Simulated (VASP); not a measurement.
A run of VASP 6.6.1:

INCAR

```
SYSTEM = Ba16O
PREC = Accurate
ENCUT = 1000
EDIFF = 1E-6
ISMEAR = -1
SIGMA = 0.1
LREAL = Auto
LASPH = .TRUE.
NELM = 120
ALGO = Normal
ISIF = 2
LWAVE = .FALSE.
LCHARG = .FALSE.
GGA = PS
NBANDS = 97
GGA_COMPAT = .FALSE.
```

Contents of KPOINTS:

```
regular mesh
0
G
  1 1 1
  0 0 0
```

File POSCAR:

```
Ba16O
1.0
   10.0400000000      0.0000000000      0.0000000000
    0.0000000000     10.0400000000      0.0000000000
    0.0000000000      0.0000000000     10.0400000000
Ba O
16 1
Direct
    0.0567828685     -0.0170418327      0.0305079681
    0.4542529880      0.0279980080      0.0019123506
    0.0022908367      0.5137649402     -0.0089541833
   -0.0336952191      0.0297609562      0.5112250996
    0.2848804781      0.2960059761      0.2647111554
    0.5433864542      0.5044223108     -0.0014541833
    0.5194920319     -0.0186454183      0.5174003984
    0.7445318725      0.2757171315      0.2543525896
   -0.0634163347      0.4613745020      0.4788446215
    0.2903685259      0.7147609562      0.2671414343
    0.2319223108      0.2483565737      0.7090239044
    0.4887848606      0.4531474104      0.4997709163
    0.7719621514      0.7582171315      0.3008764940
    0.7275896414      0.2790039841      0.7389840637
    0.2352191235      0.7929681275      0.7339840637
    0.7433366534      0.6827191235      0.7041932271
    0.2577191235     -0.0208565737      0.8902091633
```

Potentials or basis: VASP PAW PBE potentials, release 64 (Ba_sv, O_h).

Launch:

```bash
$ cat potpaw_PBE.64/Ba_sv/POTCAR potpaw_PBE.64/O_h/POTCAR > POTCAR
$ mpirun -np 1 vasp_gam > vasp.out
```

Hardware: 1 thread of AMD EPYC 7R43 64-Core Processor (Zen 3) (shared host).

Question: How long does it take, and how much memory?

Answer: Wall time 9.8 min on 1 thread of AMD EPYC 7R43 64-Core Processor (Zen 3), on a shared host, peak memory 1.8 GiB. Counts: scf iterations 17, k points 1.
